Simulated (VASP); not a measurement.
# SiO2 (Imm2) in VASP: further runs, part 2 of 2

VASP 6.6.1. The steps go on from the part before.

### Step 4. Relaxation of cell and atoms, PBE

INCAR reads:

```
PREC = Accurate
ENCUT = 600
EDIFF = 1E-6
ISMEAR = 0
SIGMA = 0.1
LREAL = F
LASPH = T
NELM = 60
ALGO = Normal
ISIF = 3
LWAVE = F
LCHARG = F
GGA = PE
IBRION = 2
NSW = 90
EDIFFG = -0.04
```

KPOINTS reads:

```
Automatic mesh
0
Gamma
  4 4 4
```

POSCAR reads:

```
SiO2
1.0
   -4.4162427053      4.4530451605      2.5551857128
    4.4162427053     -4.4530451605      2.5551857128
    4.4162427053      4.4530451605     -2.5551857128
Si O
4 8
Direct
    0.6765196358      0.6784549862      0.3555742098
    0.3228807764      0.3209454259      0.6444257902
    0.3228807764      0.6784549862      0.0019353505
    0.6765196358      0.3209454259      0.9980646495
    0.5750133274      0.5771224966      0.5554547226
    0.0216677741      0.0195586048      0.4445452774
    0.4553094891      0.6720387202      0.2167292311
    0.6571215227      0.4483118155      0.2088097071
    0.2395021084      0.4483118155      0.7911902929
    0.4553094891      0.2385802580      0.7832707689
    0.0216677741      0.5771224966      0.0021091693
    0.5750133274      0.0195586048      0.9978908307
```

Potentials or basis: VASP PAW PBE potentials, release 64 (Si, O).

The run is started by

```
cat potpaw_PBE.64/Si/POTCAR potpaw_PBE.64/O/POTCAR > POTCAR
mpirun -np 1 vasp_std > vasp.out
```

OUTCAR:

```text
PREC = Accurate
   ENCUT = 600
   EDIFF = 1E-6
   ISMEAR = 0
   LREAL = F
   LASPH = T
   NELM = 60
   ISIF = 3
   GGA = PE
   IBRION = 2
   NSW = 90
   EDIFFG = -0.04

 ion  position               nearest neighbor table
   1  0.677  0.678  0.356-   5 1.62   6 1.63   8 1.63   7 1.63   2 3.13   2 3.13
   2  0.323  0.321  0.644-   6 1.62   5 1.63   9 1.63  10 1.63   1 3.13   1 3.13
   3  0.323  0.678  0.002-  11 1.62  12 1.63   9 1.63   7 1.63   4 3.13   4 3.13
   4  0.677  0.321  0.998-  12 1.62  11 1.63   8 1.63  10 1.63   3 3.13   3 3.13
   5  0.575  0.577  0.555-   1 1.62   2 1.63
   6  0.022  0.020  0.445-   2 1.62   1 1.63
   7  0.455  0.672  0.217-   3 1.63   1 1.63
   8  0.657  0.448  0.209-   4 1.63   1 1.63
   9  0.240  0.448  0.791-   2 1.63   3 1.63
  10  0.455  0.239  0.783-   2 1.63   4 1.63
  11  0.022  0.577  0.002-   3 1.62   4 1.63
  12  0.575  0.020  0.998-   4 1.62   3 1.63

  LATTYP: Found a body centered orthorhombic cell.
 ALAT       =     5.1103714256
 B/A-ratio  =     1.7283450996
 C/A-ratio  =     1.7427481448

  Lattice vectors:

 A1 = (   4.4162427053,  -4.4530451605,   2.5551857128)
 A2 = (  -4.4162427053,  -4.4530451605,  -2.5551857128)
 A3 = (   4.4162427053,   4.4530451605,  -2.5551857128)

[... 175 lines left out ...]
 maximum number of plane-waves:      6730
   NGX = 27   NGY = 27   NGZ = 27

--------------------------------------- Ionic step        1  -------------------------------------------

 number of electron      63.9999998 magnetization

 Free energy of the ion-electron system (eV)
  ---------------------------------------------------
  ext. energy  EPLUGINS =         0.00000000
  ---------------------------------------------------
  free energy    TOTEN  =       -94.97758108 eV

  energy without entropy =      -94.97758108  energy(sigma->0) =      -94.97758108

------------------------ aborting loop because EDIFF is reached ----------------------------------------

  FORCE on cell =-STRESS in cart. coord.  units (eV):
  Direction    XX          YY          ZZ          XY          YZ          ZX
  --------------------------------------------------------------------------------------
  -------------------------------------------------------------------------------------
  Total       -0.4959414     -0.5166193     -0.4937703      0.0000000      0.0000000      0.0000000
  in kB       -3.9531973     -4.1180227     -3.9358909      0.0000000      0.0000000      0.0000000
  external PRESSURE =      -4.0023703 kB  Pullay stress =       0.0000000 kB
[... 79 lines left out ...]
--------------------------------------- Ionic step        3  -------------------------------------------

 number of electron      63.9999998 magnetization

 Free energy of the ion-electron system (eV)
  ---------------------------------------------------
  ext. energy  EPLUGINS =         0.00000000
  ---------------------------------------------------
  free energy    TOTEN  =       -94.97829278 eV

  energy without entropy =      -94.97829278  energy(sigma->0) =      -94.97829278

 E-fermi :  -0.4607     XC(G=0):  -7.6016

 val. band max:       -0.9506119179   @ k =  -0.2500  -0.2500   0.2500
 cond. band min:       4.5653591293   @ k =   0.0000   0.0000   0.0000
 fundamental gap:      5.5159710472
 Fermi energy:        -0.4607128131

 k-point     1 :       0.0000    0.0000    0.0000
  band No.  band energies     occupation
      1     -20.2331      2.00000
      2     -19.3810      2.00000
      3     -18.8384      2.00000
      4     -18.8370      2.00000
      5     -18.2653      2.00000
      6     -18.2362      2.00000
[... 784 lines left out ...]
  FREE ENERGIE OF THE ION-ELECTRON SYSTEM (eV)
  ---------------------------------------------------
  free  energy   TOTEN  =       -94.9782927822 eV

  energy  without entropy=      -94.9782927822  energy(sigma->0) =      -94.97829278

 reached required accuracy - stopping structural energy minimisation
```

CONTCAR:

```text
SiO2
   1.00000000000000
    -4.4125190380142429    4.4491339131894589    2.5530406749451680
     4.4125190380142429   -4.4491339131894589    2.5530406749451680
     4.4125190380142429    4.4491339131894589   -2.5530406749451680
  Si              O
     4     8
Direct
     0.6764838947220541    0.6784049662033110    0.3554533805321914
     0.3229515856711126    0.3210305140898608    0.6445466194678087
     0.3229515856711126    0.6784049662033110    0.0019210715812518
     0.6764838947220541    0.3210305140898608    0.9980789284187482
     0.5749759951117487    0.5770861293741960    0.5554760805356843
     0.0216100489385136    0.0194999145760574    0.4445239194643158
     0.4553259739917743    0.6720211328086513    0.2166951588168769
     0.6571329393397606    0.4483553198647980    0.2087776193749608
     0.2395777004898443    0.4483553198647980    0.7912223806250392
     0.4553259739917743    0.2386308151748903    0.7833048411831232
     0.0216100489385136    0.5770861293741960    0.0021101343624491
     0.5749759951117487    0.0194999145760574    0.9978898656375509

  0.00000000E+00  0.00000000E+00  0.00000000E+00
  0.00000000E+00  0.00000000E+00  0.00000000E+00
  0.00000000E+00  0.00000000E+00  0.00000000E+00
  0.00000000E+00  0.00000000E+00  0.00000000E+00
  0.00000000E+00  0.00000000E+00  0.00000000E+00
  0.00000000E+00  0.00000000E+00  0.00000000E+00
  0.00000000E+00  0.00000000E+00  0.00000000E+00
  0.00000000E+00  0.00000000E+00  0.00000000E+00
  0.00000000E+00  0.00000000E+00  0.00000000E+00
  0.00000000E+00  0.00000000E+00  0.00000000E+00
  0.00000000E+00  0.00000000E+00  0.00000000E+00
  0.00000000E+00  0.00000000E+00  0.00000000E+00
```

Wall time 14 min (1 thread of Intel Xeon 8259CL, shared host); peak memory 0.48 GiB.

Results:

```
Free energy                           : -94.9783 eV
Relaxed volume                        : 16.71 Å³/atom
Relaxed cell                          : a = 6.766 Å, b = 6.766 Å, c = 6.766 Å, α = 98.60°, β = 97.77°, γ = 135.66°
Space group after relaxing (to 0.1 Å) : I4mm (No. 107)
Energy gained by relaxing             : 0.1 meV/atom
Ionic steps                           : 3
Pressure after relaxing               : 0.0 GPa
Largest force after relaxing          : 0.018 eV/Å
Band gap on the k mesh                : 5.52 eV (least direct gap 5.55 eV)
```

Forces on the atoms (eV/Å):
```
Si   0.007  0.008 -0.005
Si  -0.007 -0.008 -0.005
Si   0.007 -0.008 -0.005
Si  -0.007  0.008 -0.005
O    0.006  0.005  0.016
O   -0.006 -0.005  0.016
O    0.004  0.000 -0.013
O    0.000  0.003 -0.010
O    0.000 -0.003 -0.010
O   -0.004  0.000 -0.013
O    0.006 -0.005  0.016
O   -0.006  0.005  0.016
```

Step by step:
| step | energy change (eV) | largest force (eV/Å) | pressure (GPa) | volume (Å³) |
| --- | --- | --- | --- | --- |
| 1 | 0.0000 | 0.0377 | -0.40 | 201.00 |
| 2 | 0.0006 | 0.0778 | 0.51 | 199.78 |
| 3 | -0.0007 | 0.0183 | -0.02 | 200.48 |

Final structure:
```yaml
crystal:
  lattice:
    - [-4.41252, 4.44913, 2.55304]
    - [4.41252, -4.44913, 2.55304]
    - [4.41252, 4.44913, -2.55304]
  atoms:
    - { symbol: Si, position: [0.67648, 0.67840, 0.35545] }
    - { symbol: Si, position: [0.32295, 0.32103, 0.64455] }
    - { symbol: Si, position: [0.32295, 0.67840, 0.00192] }
    - { symbol: Si, position: [0.67648, 0.32103, 0.99808] }
    - { symbol: O, position: [0.57498, 0.57709, 0.55548] }
    - { symbol: O, position: [0.02161, 0.01950, 0.44452] }
    - { symbol: O, position: [0.45533, 0.67202, 0.21670] }
    - { symbol: O, position: [0.65713, 0.44836, 0.20878] }
    - { symbol: O, position: [0.23958, 0.44836, 0.79122] }
    - { symbol: O, position: [0.45533, 0.23863, 0.78330] }
    - { symbol: O, position: [0.02161, 0.57709, 0.00211] }
    - { symbol: O, position: [0.57498, 0.01950, 0.99789] }
```

### Step 5. The runs side by side

| task | cell | cutoff (eV) | gap on the mesh (eV) | pressure (GPa) | largest force (eV/Å) |
| --- | --- | --- | --- | --- | --- |
| single point | a = 6.772 Å, angles 98.6, 97.8, 135.7°, 12 atoms, atomic positions A | 520 | 5.50 | -0.2 | 0.04 |
| single point | a = 6.770 Å, angles 98.6, 97.8, 135.7°, 12 atoms, atomic positions B | 520 | 5.50 | -0.1 | 0.02 |
| relaxation of cell and atoms | relaxed from a = 6.772 Å, angles 98.6, 97.8, 135.7°, 12 atoms, atomic positions A | 600 | 5.52 | 0.0 | 0.02 |

Alike in all rows: level PBE; potentials or basis VASP PAW PBE potentials, release 64 (Si, O); no spin polarisation; k mesh 4 × 4 × 4; smearing gaussian 0.1 eV.

Total energies depend on the potentials used, so only differences within one code and one set of settings carry meaning.
